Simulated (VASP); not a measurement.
# GaS (P6_3/mmc) in VASP: relaxation of cell and atoms with PBEsol

Aim: the relaxation of cell and atoms of GaS with PBEsol.

Everything below comes from runs of VASP 6.6.1. Logs are shortened: lines on timing, memory, paths and dates and some standing lists are left out, and cuts for length are marked.

### 1 The cell of the first run

Symmetry: P6_3/mmc, No. 194, hexagonal system. Conventional cell: a = 3.568 Å, b = 3.568 Å, c = 16.011 Å, α = 90.00°, β = 90.00°, γ = 120.00°. Ga (site symmetry 3m) has 3 S at 2.33 Å and 1 Ga at 2.44 Å within 3.1 Å. S (site symmetry 3m) has 3 Ga at 2.33 Å within 3.1 Å.

### 2 Relaxation of cell and atoms, PBEsol

File INCAR:

```
PREC = Accurate
ENCUT = 500
EDIFF = 1E-7
ISMEAR = 0
SIGMA = 0.01
LREAL = False
LASPH = True
NELM = 120
ALGO = Normal
ISIF = 3
LWAVE = False
LCHARG = False
GGA = PS
IBRION = 2
NSW = 80
EDIFFG = -0.001
GGA_COMPAT = False
NELMIN = 4
```

File KPOINTS:

```
regular mesh
0
Gamma
  12 12 2
```

File POSCAR:

```
GaS
1.0
    3.5684236780      0.0000000000      0.0000000000
   -1.7842118390      3.0903455566      0.0000000000
    0.0000000000      0.0000000000     16.0105084372
Ga S
4 4
Direct
    0.3333333333      0.6666666667      0.1738961376
    0.6666666667      0.3333333333      0.6738961376
    0.3333333333      0.6666666667      0.3261038624
    0.6666666667      0.3333333333      0.8261038624
    0.3333333333      0.6666666667      0.6060466690
    0.6666666667      0.3333333333      0.1060466690
    0.3333333333      0.6666666667      0.8939533310
    0.6666666667      0.3333333333      0.3939533310
```

Potentials or basis: VASP PAW PBE potentials, release 64 (Ga_d, S).

Launch:

```
$ cat potpaw_PBE.64/Ga_d/POTCAR potpaw_PBE.64/S/POTCAR > POTCAR
$ mpirun -np 1 vasp_std > vasp.out
```

OUTCAR:

```text
PREC = Accurate
   ENCUT = 500
   EDIFF = 1E-7
   ISMEAR = 0
   LREAL = False
   LASPH = True
   NELM = 120
   ISIF = 3
   GGA = PS
   IBRION = 2
   NSW = 80
   EDIFFG = -0.001
   NELMIN = 4

 ion  position               nearest neighbor table
   1  0.333  0.667  0.174-   6 2.33   6 2.33   6 2.33   3 2.44
   2  0.667  0.333  0.674-   5 2.33   5 2.33   5 2.33   4 2.44
   3  0.333  0.667  0.326-   8 2.33   8 2.33   8 2.33   1 2.44
   4  0.667  0.333  0.826-   7 2.33   7 2.33   7 2.33   2 2.44
   5  0.333  0.667  0.606-   2 2.33   2 2.33   2 2.33
   6  0.667  0.333  0.106-   1 2.33   1 2.33   1 2.33
   7  0.333  0.667  0.894-   4 2.33   4 2.33   4 2.33
   8  0.667  0.333  0.394-   3 2.33   3 2.33   3 2.33

  LATTYP: Found a hexagonal cell.
 ALAT       =     3.5684236780
 C/A-ratio  =     4.4867173525

  Lattice vectors:

 A1 = (   3.5684236780,   0.0000000000,   0.0000000000)
 A2 = (  -1.7842118390,   3.0903455566,   0.0000000000)
 A3 = (   0.0000000000,   0.0000000000,  16.0105084372)

Analysis of symmetry for initial positions (statically):
=====================================================================
 Subroutine PRICEL returns:
 Original cell was already a primitive cell.

 Routine SETGRP: Setting up the symmetry group for a
 hexagonal supercell.

 Subroutine GETGRP returns: Found 24 space group operations
 (whereof 12 operations were pure point group operations)
 out of a pool of 24 trial point group operations.

The static configuration has the point symmetry D_3d.
 The point group associated with its full space group is D_6h.

Analysis of symmetry for dynamics (positions and initial velocities):
=====================================================================
 Subroutine PRICEL returns:
 Original cell was already a primitive cell.

 Routine SETGRP: Setting up the symmetry group for a
 hexagonal supercell.

 Subroutine GETGRP returns: Found 24 space group operations
 (whereof 12 operations were pure point group operations)
 out of a pool of 24 trial point group operations.

The dynamic configuration has the point symmetry D_3d.
 The point group associated with its full space group is D_6h.

 Subroutine INISYM returns: Found 24 space group operations
 (whereof 12 operations are pure point group operations),
 and found     1 'primitive' translations

----------------------------------------------------------------------------------------

                                     Primitive cell

  volume of cell :     176.5585

  direct lattice vectors                    reciprocal lattice vectors
     3.568423678  0.000000000  0.000000000     0.280235782  0.161794204  0.000000000
    -1.784211839  3.090345557  0.000000000     0.000000000  0.323588408  0.000000000
     0.000000000  0.000000000 16.010508437     0.000000000  0.000000000  0.062458978

  length of vectors
     3.568423678  3.568423678 16.010508437     0.323588408  0.323588408  0.062458978

  position of ions in fractional coordinates (direct lattice)
     0.333333333  0.666666667  0.173896138
     0.666666667  0.333333333  0.673896138
     0.333333333  0.666666667  0.326103862
     0.666666667  0.333333333  0.826103862
     0.333333333  0.666666667  0.606046669
     0.666666667  0.333333333  0.106046669
     0.333333333  0.666666667  0.893953331
     0.666666667  0.333333333  0.393953331

  ion indices of the primitive-cell ions
   primitive index   ion index
                 1           1
                 2           2
                 3           3
                 4           4
                 5           5
                 6           6
                 7           7
                 8           8

----------------------------------------------------------------------------------------

 KPOINTS: regular mesh

Automatic generation of k-mesh.
 Grid dimensions read from file:
 generate k-points for:   12   12    2

 Generating k-lattice:

  Cartesian coordinates                     Fractional coordinates (reciprocal lattice)
     0.023352982  0.013482850  0.000000000     0.083333333  0.000000000  0.000000000
     0.000000000  0.026965701  0.000000000     0.000000000  0.083333333  0.000000000
     0.000000000  0.000000000  0.031229489     0.000000000  0.000000000  0.500000000

  Length of vectors
     0.026965701  0.026965701  0.031229489

  Shift w.r.t. Gamma in fractional coordinates (k-lattice)
     0.000000000  0.000000000  0.000000000

 Subroutine IBZKPT returns following result:
 ===========================================

 Found     38 irreducible k-points:

 Following reciprocal coordinates:
            Coordinates               Weight
  0.000000  0.000000  0.000000      1.000000
  0.083333  0.000000  0.000000      6.000000
  0.166667  0.000000  0.000000      6.000000
  0.250000  0.000000  0.000000      6.000000
  0.333333  0.000000  0.000000      6.000000
  0.416667  0.000000  0.000000      6.000000
[... 16 lines left out ...]
  0.250000  0.000000  0.500000      6.000000
  0.333333  0.000000  0.500000      6.000000
 [... further k-points ...]
   k-points           NKPTS =     38   k-points in BZ     NKDIM =     38   number of bands    NBANDS=     45
   number of dos      NEDOS =    301   number of ions     NIONS =      8
   total plane-waves  NPLWV =  94080
   dimension x,y,z NGX =    28 NGY =   28 NGZ =  120
   dimension x,y,z NGXF=    56 NGYF=   56 NGZF=  240
   ions per type =               4   4
   NGX,Y,Z   is equivalent  to a cutoff of  13.04, 13.04, 12.46 a.u.
   NGXF,Y,Z  is equivalent  to a cutoff of  26.09, 26.09, 24.92 a.u.
 SYSTEM =  unknown system
   PREC   = accura    normal or accurate (medium, high low for compatibility)
   ISTART =      0    job   : 0-new  1-cont  2-samecut
   ICHARG =      2    charge: 1-file 2-atom 10-const
   ISPIN  =      1    spin polarized calculation?
   LNONCOLLINEAR =      F non collinear calculations
   LSORBIT =      F    spin-orbit coupling
   LASPH  =      T    aspherical Exc in radial PAW
   ENCUT  =  500.0 eV  36.75 Ry    6.06 a.u.   6.51  6.51 29.19*2*pi/ulx,y,z
   NELM   =    120;   NELMIN=  4; NELMDL= -5     # of ELM steps
   EDIFF  = 0.1E-06   stopping-criterion for ELM
   LREAL  =      F    real-space projection
   EDIFFG = -.1E-02   stopping-criterion for IOM
   NSW    =     80    number of steps for IOM
   IBRION =      2    ionic relax: 0-MD 1-quasi-New 2-CG
   NFREE  =      1    steps in history (QN), initial steepest desc. (CG)
   ISIF   =      3    stress and relaxation
   ISYM   =      2    0-nonsym 1-usesym 2-fastsym
   POTIM  = 0.5000    time-step for ionic-motion
   TEBEG  =    0.0;   TEEND  =   0.0 temperature during run
   PSTRESS=    0.0 pullay stress
   NELECT =      76.0000    total number of electrons
   NUPDOWN=      -1.0000    fix difference up-down
   EMIN   =  10.00;   EMAX   =-10.00  energy-range for DOS
   EFERMI =   0.00;   METHOD = LEGACY
   ISMEAR =     0;   SIGMA  =   0.01  broadening in eV -4-tet -1-fermi 0-gaus
   EFERMI_NEDOS =   21; number of points for ismear=-14 and -15
   IALGO  =     38    algorithm
   IMIX   =      4    mixing-type and parameters
     AMIX     =   0.40;   BMIX     =  1.00
     AMIX_MAG =   1.60;   BMIX_MAG =  1.00
  volume/ion in A,a.u.               =      22.07       148.93
  Fermi-wavevector in a.u.,A,eV,Ry     =   1.236089  2.335870 20.788568  1.527917
  Thomas-Fermi vector in A             =   2.370712
   LORBIT       =      0    0 simple, 1 ext, 2 COOP (PROOUT), +10 PAW based schemes
   GGA     = PS    functional components
   LHFCALC =     F    Hartree Fock is set to
   AEXX    =    0.0000 exact exchange contribution
   IVDW    =     0    specifies the selected vdW correction
   LEPSILON=     F    determine dielectric tensor
   LRPA    =     F    only Hartree local field effects (RPA)
 conjugate gradient relaxation of ions
 non-spin polarized calculation
 Gauss-broadening in eV      SIGMA  =   0.01
  energy-cutoff  :      500.00
  volume of cell :      176.56
 maximum number of plane-waves:      4535
 NGX is ok and might be reduce to    28

--------------------------------------- Ionic step        1  -------------------------------------------

 number of electron      76.0000020 magnetization

 Free energy of the ion-electron system (eV)
  ---------------------------------------------------
  ext. energy  EPLUGINS =         0.00000000
  ---------------------------------------------------
  free energy    TOTEN  =       -36.19331711 eV

  energy without entropy =      -36.19331711  energy(sigma->0) =      -36.19331711

------------------------ aborting loop because EDIFF is reached ----------------------------------------

  FORCE on cell =-STRESS in cart. coord.  units (eV):
  Direction    XX          YY          ZZ          XY          YZ          ZX
  --------------------------------------------------------------------------------------
  -------------------------------------------------------------------------------------
  Total       -0.1210889     -0.1210889     -0.0658389      0.0000000     -0.0000000      0.0000000
  in kB       -1.0988193     -1.0988193     -0.5974540      0.0000000     -0.0000000      0.0000000
  external PRESSURE =      -0.9316975 kB  Pullay stress =       0.0000000 kB
[... 107 lines left out ...]
  FREE ENERGIE OF THE ION-ELECTRON SYSTEM (eV)
  ---------------------------------------------------
  free  energy   TOTEN  =       -36.1933950556 eV

  energy  without entropy=      -36.1933950556  energy(sigma->0) =      -36.19339506

[... ionic steps 4 to 8 ...]

--------------------------------------- Ionic step        9  -------------------------------------------

 number of electron      76.0000019 magnetization

------------------------ aborting loop because EDIFF is reached ----------------------------------------
[... 79 lines left out ...]
--------------------------------------- Ionic step       11  -------------------------------------------

 number of electron      76.0000019 magnetization

 Free energy of the ion-electron system (eV)
  ---------------------------------------------------
  ext. energy  EPLUGINS =         0.00000000
  ---------------------------------------------------
  free energy    TOTEN  =       -36.19342909 eV

  energy without entropy =      -36.19342909  energy(sigma->0) =      -36.19342909

 E-fermi :   3.4897     XC(G=0):  -9.5243

 val. band max:        3.4428382450   @ k =   0.0000   0.0000   0.0000
 cond. band min:       5.1896887082   @ k =   0.5000   0.0000   0.0000
 fundamental gap:      1.7468504632
 Fermi energy:         3.4896841619

 k-point     1 :       0.0000    0.0000    0.0000
  band No.  band energies     occupation
      1     -11.3136      2.00000
      2     -11.3108      2.00000
      3     -11.1702      2.00000
      4     -11.1702      2.00000
      5     -11.1702      2.00000
      6     -11.1702      2.00000
[... 1141 lines left out ...]
     44       8.0616      0.00000
     45       8.2011      0.00000

 [... further k-points ...]

------------------------ aborting loop because EDIFF is reached ----------------------------------------

  FORCE on cell =-STRESS in cart. coord.  units (eV):
  Direction    XX          YY          ZZ          XY          YZ          ZX
  --------------------------------------------------------------------------------------
  -------------------------------------------------------------------------------------
  Total       -0.0017634     -0.0017634     -0.0078132      0.0000000      0.0000000      0.0000000
  in kB       -0.0160278     -0.0160278     -0.0710137      0.0000000      0.0000000      0.0000000
  external PRESSURE =      -0.0343564 kB  Pullay stress =       0.0000000 kB
[... 23 lines left out ...]
  FREE ENERGIE OF THE ION-ELECTRON SYSTEM (eV)
  ---------------------------------------------------
  free  energy   TOTEN  =       -36.1934290925 eV

  energy  without entropy=      -36.1934290925  energy(sigma->0) =      -36.19342909

 reached required accuracy - stopping structural energy minimisation
```

Wall time 42 min (1 thread of Oxide Virtual Turin-like, shared host); peak memory 0.4 GiB.

What came out:

| Item | Value |
| --- | --- |
| Free energy | -36.1934 eV |
| Relaxed volume | 22.03 Å³/atom |
| Relaxed cell | a = 3.566 Å, b = 3.566 Å, c = 16.009 Å, α = 90.00°, β = 90.00°, γ = 120.00° |
| Space group after relaxing (to 0.1 Å) | P6_3/mmc (No. 194) |
| Energy gained by relaxing | 0.0 meV/atom |
| Ionic steps | 11 |
| Pressure after relaxing | 0.0 GPa |
| Band gap on the k mesh | 1.75 eV (least direct gap 1.92 eV) |

Step by step:
| step | energy change (eV) | largest force (eV/Å) | pressure (GPa) | volume (Å³) |
| --- | --- | --- | --- | --- |
| 1 | 0.0000 | 0.0060 | -0.09 | 176.56 |
| 2 | -0.0001 | 0.0119 | 0.04 | 176.23 |
| 3 | -0.0001 | 0.0084 | -0.01 | 176.32 |
| 4 | -0.0001 | 0.0093 | 0.02 | 176.30 |
| 5 | -0.0001 | 0.0088 | 0.00 | 176.31 |
| 6 | -0.0001 | 0.0090 | 0.01 | 176.30 |
| 7 | -0.0001 | 0.0028 | 0.00 | 176.28 |
| 8 | -0.0001 | 0.0039 | 0.01 | 176.27 |
| 9 | -0.0001 | 0.0028 | 0.00 | 176.27 |
| 10 | -0.0001 | 0.0036 | 0.00 | 176.27 |
| 11 | -0.0001 | 0.0010 | 0.00 | 176.28 |

Final structure:
```
Ga S
1.0
     3.56579    0.00000    0.00000
    -1.78290    3.08807    0.00000
     0.00000    0.00000   16.00868
Ga S
4 4
Direct
  0.33333 0.66667 0.17393
  0.66667 0.33333 0.67393
  0.33333 0.66667 0.32607
  0.66667 0.33333 0.82607
  0.33333 0.66667 0.60601
  0.66667 0.33333 0.10601
  0.33333 0.66667 0.89399
  0.66667 0.33333 0.39399
```

Caveat: the PAW data sets were made with another functional, which shifts forces and pressure a little; this functional lacks dispersion, which binds layers or chains, so the pressure and a relaxed spacing across them are unreliable.
